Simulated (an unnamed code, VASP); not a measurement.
# ScTl2PtN3: VASP beside the unnamed code

```
CELL_PARAMETERS angstrom
3.29009 -0.00027 0.00595
-1.64531 2.84919 0.02923
0.02116 0.13220 12.41168
ATOMIC_POSITIONS crystal
Sc 0.04994 0.09721 0.39438
Tl 0.04903 0.09948 0.85420
Tl 0.73037 0.45265 0.16717
Pt 0.37155 0.74762 0.59336
N 0.38852 0.77316 0.31307
N 0.71016 0.42255 0.51101
N 0.03376 0.07399 0.66681
```

Change from the starting cell: cell x1, atoms moved at random (sigma 0.15 Å) and cell strained at random (1.5 %), then relaxed without symmetry.

Alike in both runs: functional PBE; k mesh 6 × 6 × 2; occupations gaussian, width 0.2 eV; no spin polarisation.

The unnamed code relaxed the structure, and its values are those at the end. VASP's run is a single point on that final structure, the one shown.

```csv
,VASP,unnamed code
version,VASP 6.6.1,unnamed code
potentials or method,"VASP PAW PBE potentials, release 64 (Sc_sv, Tl_d, Pt, N)","scalar-relativistic, plane waves, PAW"
plane-wave cutoff (eV),520,420
valence electrons in the cell,62,70
```

```csv
,VASP,unnamed code,unnamed code less VASP
gap on the k mesh at the Fermi level (eV),none,none,-
pressure (GPa),0.1,0.0,-0.15
rms of the force components (eV/Å),0.018,0.006,-0.0116
```

A gap of «none» marks a metal or a gap that the smearing closes. VASP's potentials hold 62 valence electrons a cell and the unnamed code's 70, so a difference there can come from the potentials and not from the codes.

The k mesh is coarse, so the values compare programs but aren't converged. Neither program's run includes spin-orbit coupling.

How long it took:

|  | VASP | unnamed code |
| --- | --- | --- |
| wall time | not given | 277 s |
| run on | 1 core | 1 thread |
| processor | Intel Xeon Platinum 8488C (Sapphire Rapids) | Intel Xeon 6975P-C (Granite Rapids) |
| launch command | `mpirun -np 1 vasp_std > vasp.out` | `dft run input.yaml --threads 1 --pin off --max-ram 2560MiB --backend cpu --events-out ev --progress --plain --runs-dir out` |

Each time is that of a single run on a shared host, so it is rough. The unnamed code's time covers its whole relaxation, of 21 steps. The unnamed code was a development build.
